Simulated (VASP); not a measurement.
## CrSi7O16 (a cell with a defect): single point with PBE+U

The system is CrSi7O16 (a cell with a defect).

```xyz
24
Lattice="7.1200 0.0000 0.0000 0.0000 7.1200 0.0000 0.0000 0.0000 7.1200" Properties=species:S:1:pos:R:3 pbc="T T T"
Si    3.5600    0.0000    3.5600
Si    1.7800    1.7800    1.7800
Si    1.7800    5.3400    5.3400
Si    0.0000    0.0000    0.0000
Si    5.3400    1.7800    5.3400
Si    0.0000    3.5600    3.5600
Si    5.3400    5.3400    1.7800
O     0.8900    0.8900    0.8900
O     4.4500    6.2300    2.6700
O     6.2300    6.2300    0.8900
O     2.6700    0.8900    2.6700
O     0.8900    4.4500    4.4500
O     4.4500    2.6700    6.2300
O     6.2300    2.6700    4.4500
O     2.6700    4.4500    6.2300
O     4.4500    0.8900    4.4500
O     0.8900    6.2300    6.2300
O     2.6700    6.2300    4.4500
O     6.2300    0.8900    6.2300
O     4.4500    4.4500    0.8900
O     0.8900    2.6700    2.6700
O     2.6700    2.6700    0.8900
O     6.2300    4.4500    2.6700
Cr    3.5600    3.5600    0.0000
```

```json
{
 "Program": "VASP 6.6.1",
 "Task": "single point",
 "Functional": "PBE",
 "Potentials or basis": "VASP PAW PBE potentials, release 64 (Si, O, Cr_pv)",
 "Cutoff": "520 eV",
 "k mesh": "1 × 1 × 1",
 "Occupations": "gaussian, width 0.05 eV",
 "Spin": "collinear spin, ferromagnetic start",
 "Starting moments": "[0.0, 0.0, 0.0, 0.0, 0.0, 0.0, 0.0, 0.0, 0.0, 0.0, 0.0, 0.0, 0.0, 0.0, 0.0, 0.0, 0.0, 0.0, 0.0, 0.0, 0.0, 0.0, 0.0, 6.0] μB",
 "Fixed moment": "6 μB",
 "Hubbard terms": "Cr d U = 3.5 eV"
}
```

* Pressure: 39.0 GPa
* Largest force: 11.963 eV/Å
* Net moment: 6.00 μB per cell
* Site moments: Si -0.00, +0.01 (each value once); O +0.09, +0.22 (each value once); Cr +2.41 μB
* Valence electrons inside the program's atomic spheres: Si 1.84, 1.86 (each value once); O 5.35, 5.28 (each value once); Cr 13.02

Forces in eV/Å, atoms in the order of the input:
```
Si   0.000  0.000  0.000
Si   0.124  0.124 -0.124
Si   0.124 -0.124  0.124
Si   0.000  0.000  0.000
Si  -0.124  0.124  0.124
Si   0.000  0.000  0.000
Si  -0.124 -0.124 -0.124
O   -0.190 -0.190 -0.035
O   -0.035  0.190  0.190
O    0.190  0.190 -0.035
O    0.035 -0.190  0.190
O   -0.190 -0.035 -0.190
O    6.907 -6.907 -6.907
O    0.190  0.035 -0.190
O   -6.907  6.907 -6.907
O   -0.035 -0.190 -0.190
O   -0.190  0.190  0.035
O    0.035  0.190 -0.190
O    0.190 -0.190  0.035
O    6.907  6.907  6.907
O   -0.190  0.035  0.190
O   -6.907 -6.907  6.907
O    0.190 -0.035  0.190
Cr   0.000  0.000  0.000
```

Eigenvalues of the final occupation matrices:
```csv
site,spin,trace,eigenvalues
site 24 d,1,3.91,0.65 0.65 0.65 0.99 0.99
site 24 d,2,1.58,0.17 0.17 0.41 0.41 0.41
```

Wall time 4.7 min on 1 thread of Intel(R) Xeon(R) Processor (Emerald Rapids), on a shared host, peak memory 0.51 GiB.

Caveat: the k points lie up to 0.88 Å⁻¹ apart, too coarse for converged energies, forces and pressures; the total moment is fixed, so each spin has its own Fermi level and the state may be an excited one. The state reached can hang on the start; a lower one may exist.
